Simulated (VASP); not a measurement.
# AgTeAs (P1) in VASP: single point with PBEsol

Aim: the single point of AgTeAs with PBEsol.

Program: VASP 6.6.1. These are calculated values, not measurements. Logs are shortened: lines on timing, memory, paths and dates and some standing lists are left out, and cuts for length are marked.

## (1) The cell of the first run

The typed cell holds 9 atoms: a = 7.301 Å, b = 8.111 Å, c = 3.843 Å, α = 90.02°, β = 89.98°, γ = 116.45°.

## (2) Single point, PBEsol

Contents of INCAR:

```
  PREC = Accurate
  ENCUT = 520
  EDIFF = 1E-6
  ISMEAR = -1
  SIGMA = 0.1
  LREAL = False
  LASPH = True
  NELM = 100
  ALGO = Normal
  ISIF = 2
  LWAVE = False
  LCHARG = False
  GGA = PS
  NBANDS = 43
```

Contents of KPOINTS:

```
Automatic mesh
0
Gamma
  3 3 4
  0.5 0 0
```

Contents of POSCAR:

```
AgTeAs
1.0
    7.3010274271      0.0194033706      0.0011169940
   -3.6326344831      7.2520998122     -0.0005744887
    0.0006222787     -0.0009853883      3.8426679323
Ag Te As
3 3 3
Direct
    0.2250279332      0.0041401151      0.9890628885
    0.8120215837      0.7287669408     -0.0112630466
    0.0716212553      0.2706699686      0.9890320036
    0.5122821096      1.0029169619      0.4888856353
    0.4028918856      0.4311148011      0.4886533814
    0.9787519942      0.5676219717      0.4885586193
    0.4367440323      0.6863778624      0.9885684633
    0.7404551512      0.3190629946      0.9878686594
    0.9505320550      0.9964863838      0.4891983957
```

Potentials or basis: VASP PAW PBE potentials, release 64 (Ag, Te, As).

Launch:

```
cat potpaw_PBE.64/Ag/POTCAR potpaw_PBE.64/Te/POTCAR potpaw_PBE.64/As/POTCAR > POTCAR
mpirun -np 1 vasp_std > vasp.out
```

OUTCAR:

```text
PREC = Accurate
   ENCUT = 520
   EDIFF = 1E-6
   ISMEAR = -1
   LREAL = False
   LASPH = True
   NELM = 100
   ISIF = 2
   GGA = PS

 ion  position               nearest neighbor table
   1  0.225  0.004  0.989-   9 2.76   9 2.76   2 2.84   3 2.84   4 2.85   4 2.85
   2  0.812  0.729  0.989-   7 2.61   9 2.73   9 2.73   1 2.84   6 2.88   6 2.88   8 3.13   5 3.47
                             5 3.47
   3  0.072  0.271  0.989-   8 2.62   9 2.77   9 2.77   1 2.84   5 2.90   5 2.90   7 3.24   6 3.38
                             6 3.38
   4  0.512  0.003  0.489-   1 2.85   1 2.85   8 3.04   8 3.04   7 3.05   7 3.05   9 3.22
   5  0.403  0.431  0.489-   7 2.75   7 2.75   3 2.90   3 2.90   2 3.47   2 3.47
   6  0.979  0.568  0.489-   8 2.77   8 2.77   2 2.88   2 2.88   3 3.38   3 3.38
   7  0.437  0.686  0.989-   2 2.61   5 2.75   5 2.75   4 3.05   4 3.05   3 3.24
   8  0.740  0.319  0.988-   3 2.62   6 2.77   6 2.77   4 3.04   4 3.04   2 3.13
   9  0.951  0.996  0.489-   2 2.73   2 2.73   1 2.76   1 2.76   3 2.77   3 2.77   4 3.22

  LATTYP: Found a triclinic cell.
 ALAT       =     8.1110409507
 B/A-ratio  =     1.0041174444
 C/A-ratio  =     0.4737577004
 COS(alpha) =     0.0000893977
 COS(beta)  =     0.0003726322
 COS(gamma) =     0.5965457874

  Lattice vectors:

 A1 = (  -3.6326344831,   7.2520998122,  -0.0005744887)
 A2 = (   3.6683929440,   7.2715031828,   0.0005425053)
 A3 = (  -0.0006222787,   0.0009853883,  -3.8426679323)

Analysis of symmetry for initial positions (statically):
=====================================================================
 Subroutine PRICEL returns:
 Original cell was already a primitive cell.

 Routine SETGRP: Setting up the symmetry group for a
 triclinic supercell.

 Subroutine GETGRP returns: Found  1 space group operations
 (whereof  1 operations were pure point group operations)
 out of a pool of  2 trial point group operations.

The static configuration has the point symmetry C_1 .

Analysis of symmetry for dynamics (positions and initial velocities):
=====================================================================
 Subroutine PRICEL returns:
 Original cell was already a primitive cell.

 Routine SETGRP: Setting up the symmetry group for a
 triclinic supercell.

 Subroutine GETGRP returns: Found  1 space group operations
 (whereof  1 operations were pure point group operations)
 out of a pool of  2 trial point group operations.

The dynamic configuration has the point symmetry C_1 .

 Subroutine INISYM returns: Found  1 space group operations
 (whereof  1 operations are pure point group operations),
 and found     1 'primitive' translations

----------------------------------------------------------------------------------------

                                     Primitive cell

  volume of cell :     203.7316

  direct lattice vectors                    reciprocal lattice vectors
     7.301027427  0.019403371  0.001116994     0.136784933  0.068516661 -0.000004581
    -3.632634483  7.252099812 -0.000574489    -0.000365981  0.137707777  0.000035372
     0.000622279 -0.000985388  3.842667932    -0.000039816  0.000000671  0.260235868

  length of vectors
     7.301053296  8.111040951  3.842668109     0.152985786  0.137708268  0.260235871

  position of ions in fractional coordinates (direct lattice)
     0.225027933  0.004140115  0.989062889
     0.812021584  0.728766941  0.988736953
     0.071621255  0.270669969  0.989032004
     0.512282110  0.002916962  0.488885635
     0.402891886  0.431114801  0.488653381
     0.978751994  0.567621972  0.488558619
     0.436744032  0.686377862  0.988568463
     0.740455151  0.319062995  0.987868659
     0.950532055  0.996486384  0.489198396

  ion indices of the primitive-cell ions
   primitive index   ion index
                 1           1
                 2           2
                 3           3
                 4           4
                 5           5
                 6           6
                 7           7
                 8           8
                 9           9

----------------------------------------------------------------------------------------

 KPOINTS: Automatic mesh

Automatic generation of k-mesh.
 Grid dimensions read from file:
 generate k-points for:    3    3    4

 Generating k-lattice:

  Cartesian coordinates                     Fractional coordinates (reciprocal lattice)
     0.045594978  0.022838887 -0.000001527     0.333333333 -0.000000000 -0.000000000
    -0.000121994  0.045902592  0.000011791    -0.000000000  0.333333333 -0.000000000
    -0.000009954  0.000000168  0.065058967    -0.000000000  0.000000000  0.250000000

  Length of vectors
     0.050995262  0.045902756  0.065058968

  Shift w.r.t. Gamma in fractional coordinates (k-lattice)
     0.500000000  0.000000000  0.000000000

 Subroutine IBZKPT returns following result:
 ===========================================

 Found     19 irreducible k-points:

 Following reciprocal coordinates:
            Coordinates               Weight
  0.166667 -0.000000 -0.000000      2.000000
  0.500000 -0.000000 -0.000000      1.000000
  0.166667  0.333333  0.000000      2.000000
  0.500000  0.333333  0.000000      2.000000
 -0.166667  0.333333  0.000000      2.000000
  0.166667 -0.000000  0.250000      2.000000
[... 11 lines left out ...]
  0.500000  0.333333  0.500000      2.000000
 -0.166667  0.333333  0.500000      2.000000
   k-points           NKPTS =     19   k-points in BZ     NKDIM =     19   number of bands    NBANDS=     43
   number of dos      NEDOS =    301   number of ions     NIONS =      9
   total plane-waves  NPLWV =  97200
   dimension x,y,z NGX =    54 NGY =   60 NGZ =   30
   dimension x,y,z NGXF=   108 NGYF=  120 NGZF=   60
   ions per type =               3   3   3
   NGX,Y,Z   is equivalent  to a cutoff of  12.30, 12.30, 12.98 a.u.
   NGXF,Y,Z  is equivalent  to a cutoff of  24.59, 24.60, 25.96 a.u.
 SYSTEM =  unknown system
   PREC   = accura    normal or accurate (medium, high low for compatibility)
   ISTART =      0    job   : 0-new  1-cont  2-samecut
   ICHARG =      2    charge: 1-file 2-atom 10-const
   ISPIN  =      1    spin polarized calculation?
   LNONCOLLINEAR =      F non collinear calculations
   LSORBIT =      F    spin-orbit coupling
   LASPH  =      T    aspherical Exc in radial PAW
   ENCUT  =  520.0 eV  38.22 Ry    6.18 a.u.  13.58 15.08  7.14*2*pi/ulx,y,z
   NELM   =    100;   NELMIN=  2; NELMDL= -5     # of ELM steps
   EDIFF  = 0.1E-05   stopping-criterion for ELM
   LREAL  =      F    real-space projection
   EDIFFG = 0.1E-04   stopping-criterion for IOM
   NSW    =      0    number of steps for IOM
   IBRION =     -1    ionic relax: 0-MD 1-quasi-New 2-CG
   NFREE  =      0    steps in history (QN), initial steepest desc. (CG)
   ISIF   =      2    stress and relaxation
   ISYM   =      2    0-nonsym 1-usesym 2-fastsym
   POTIM  = 0.5000    time-step for ionic-motion
   TEBEG  =    0.0;   TEEND  =   0.0 temperature during run
   PSTRESS=    0.0 pullay stress
   NELECT =      66.0000    total number of electrons
   NUPDOWN=      -1.0000    fix difference up-down
   EMIN   =  10.00;   EMAX   =-10.00  energy-range for DOS
   EFERMI =   0.00;   METHOD = LEGACY
   ISMEAR =    -1;   SIGMA  =   0.10  broadening in eV -4-tet -1-fermi 0-gaus
   EFERMI_NEDOS =   21; number of points for ismear=-14 and -15
   IALGO  =     38    algorithm
   IMIX   =      4    mixing-type and parameters
     AMIX     =   0.40;   BMIX     =  1.00
     AMIX_MAG =   1.60;   BMIX_MAG =  1.00
  volume/ion in A,a.u.               =      22.64       152.76
  Fermi-wavevector in a.u.,A,eV,Ry     =   1.124355  2.124722 17.200126  1.264174
  Thomas-Fermi vector in A             =   2.261026
   LORBIT       =      0    0 simple, 1 ext, 2 COOP (PROOUT), +10 PAW based schemes
   GGA     = PS    functional components
   LHFCALC =     F    Hartree Fock is set to
   AEXX    =    0.0000 exact exchange contribution
   IVDW    =     0    specifies the selected vdW correction
   LEPSILON=     F    determine dielectric tensor
   LRPA    =     F    only Hartree local field effects (RPA)
 non-spin polarized calculation
  energy-cutoff  :      520.00
  volume of cell :      203.73
 maximum number of plane-waves:      5511
   NGX = 27   NGY = 31   NGZ = 15

 number of electron      66.0000003 magnetization

 Free energy of the ion-electron system (eV)
  ---------------------------------------------------
  ext. energy  EPLUGINS =         0.00000000
  ---------------------------------------------------
  free energy    TOTEN  =       -34.30178098 eV

  energy without entropy =      -34.19922198  energy(sigma->0) =      -34.25050148

 E-fermi :   6.9240     XC(G=0): -10.6431

 val. band max:        6.9173445609   @ k =  -0.1667  -0.0000   0.2500
 cond. band min:       6.9464426955   @ k =   0.1667  -0.0000  -0.0000
 fundamental gap:      0.0290981346
 Fermi energy:         6.9240491950

 k-point     1 :       0.1667   -0.0000   -0.0000
  band No.  band energies     occupation
      1      -6.8143      2.00000
      2      -5.8336      2.00000
      3      -4.8932      2.00000
      4      -4.3341      2.00000
      5      -3.3046      2.00000
      6      -1.9242      2.00000
[... 35 lines left out ...]
     42      10.8531      0.00000
     43      11.2169      0.00000

 k-point     2 :       0.5000   -0.0000   -0.0000
  band No.  band energies     occupation
      1      -6.4721      2.00000
      2      -6.2708      2.00000
      3      -4.9049      2.00000
      4      -4.5140      2.00000
      5      -2.8986      2.00000
      6      -2.1386      2.00000
[... 35 lines left out ...]
     42      11.3049      0.00000
     43      12.0590      0.00000

 k-point     3 :       0.1667    0.3333    0.0000
  band No.  band energies     occupation
      1      -6.6054      2.00000
      2      -6.0841      2.00000
      3      -5.2483      2.00000
      4      -4.1284      2.00000
      5      -2.6952      2.00000
      6      -2.2385      2.00000
[... 35 lines left out ...]
     42      10.9599      0.00000
     43      12.1000      0.00000

 k-point     4 :       0.5000    0.3333    0.0000
  band No.  band energies     occupation
      1      -6.4794      2.00000
      2      -6.2485      2.00000
      3      -5.0115      2.00000
      4      -4.3952      2.00000
      5      -2.9509      2.00000
      6      -2.1164      2.00000
[... 633 lines left out ...]
     42      11.3186      0.00000
     43      12.3525      0.00000

 k-point    18 :       0.5000    0.3333    0.5000
  band No.  band energies     occupation
      1      -4.6751      2.00000
      2      -4.5270      2.00000
      3      -4.2684      2.00000
      4      -4.2114      2.00000
      5      -4.0862      2.00000
      6      -3.5744      2.00000
[... 35 lines left out ...]
     42      10.6471      0.00000
     43      11.6584      0.00000

 k-point    19 :      -0.1667    0.3333    0.5000
  band No.  band energies     occupation
      1      -4.9104      2.00000
      2      -4.3152      2.00000
      3      -4.2730      2.00000
      4      -4.1903      2.00000
      5      -3.9923      2.00000
      6      -3.6307      2.00000
[... 35 lines left out ...]
     42      10.9852      0.00000
     43      11.5825      0.00000

------------------------ aborting loop because EDIFF is reached ----------------------------------------

  FORCE on cell =-STRESS in cart. coord.  units (eV):
  Direction    XX          YY          ZZ          XY          YZ          ZX
  --------------------------------------------------------------------------------------
  -------------------------------------------------------------------------------------
  Total        0.0137989      0.0561795      0.0934868      0.0014555      0.0054623     -0.0039361
  in kB        0.1085165      0.4418048      0.7351952      0.0114461      0.0429562     -0.0309539
  external PRESSURE =       0.4285055 kB  Pullay stress =       0.0000000 kB

 VOLUME and BASIS-vectors are now :
 -----------------------------------------------------------------------------
  energy-cutoff  :      520.00
  volume of cell :      203.73
      direct lattice vectors                 reciprocal lattice vectors
     7.301027427  0.019403371  0.001116994     0.136784933  0.068516661 -0.000004581
    -3.632634483  7.252099812 -0.000574489    -0.000365981  0.137707777  0.000035372
     0.000622279 -0.000985388  3.842667932    -0.000039816  0.000000671  0.260235868

 POSITION                                       TOTAL-FORCE (eV/Angst)
 -----------------------------------------------------------------------------------
      1.62851      0.03342      3.80089         0.003538     -0.000024      0.000134
      3.28186      5.29987      3.79988         0.004789      0.002113      0.001601
     -0.45972      1.96334      3.80045         0.006328     -0.001110      0.000210
      3.72989      0.03061      1.87920        -0.003299     -0.000701      0.000207
      1.37575      3.13382      1.87794         0.020335     -0.024287     -0.001850
      5.08424      4.13496      1.87814         0.006492      0.019325     -0.002068
      0.69594      4.98518      3.79883        -0.014990      0.023761      0.000592
      4.24766      2.32727      3.79670        -0.020959     -0.014687      0.002251
      3.32029      7.24458      1.88032        -0.002235     -0.004390     -0.001077
 -----------------------------------------------------------------------------------
    total drift:                                0.000043     -0.000259     -0.000113

  FREE ENERGIE OF THE ION-ELECTRON SYSTEM (eV)
  ---------------------------------------------------
  free  energy   TOTEN  =       -34.3017809836 eV

  energy  without entropy=      -34.1992219847  energy(sigma->0) =      -34.25050148
```

Run time: 93 s. Hardware: 1 thread of AMD EPYC 9R45 (Zen 5), shared host; peak memory 0.35 GiB.

Results:

```
Free energy            : -34.3018 eV
Pressure               : 0.0 GPa
Largest force          : 0.032 eV/Å
Band gap on the k mesh : zero (bands 33 and 34 overlap by 1.28 eV)
```

Forces on the atoms (eV/Å):
```
Ag   0.004  0.000  0.000
Ag   0.005  0.002  0.002
Ag   0.006 -0.001  0.000
Te  -0.003 -0.001  0.000
Te   0.020 -0.024 -0.002
Te   0.006  0.019 -0.002
As  -0.015  0.024  0.001
As  -0.021 -0.015  0.002
As  -0.002 -0.004 -0.001
```

Caveat: the k points lie up to 0.41 Å⁻¹ apart, too coarse for converged energies and pressures of a metal; the PAW data sets were made with another functional, which shifts forces and pressure a little; spin-orbit coupling is left out, which moves the levels of the heavy elements.

The gap in the log of VASP goes by the Fermi energy; the results here count the filled bands.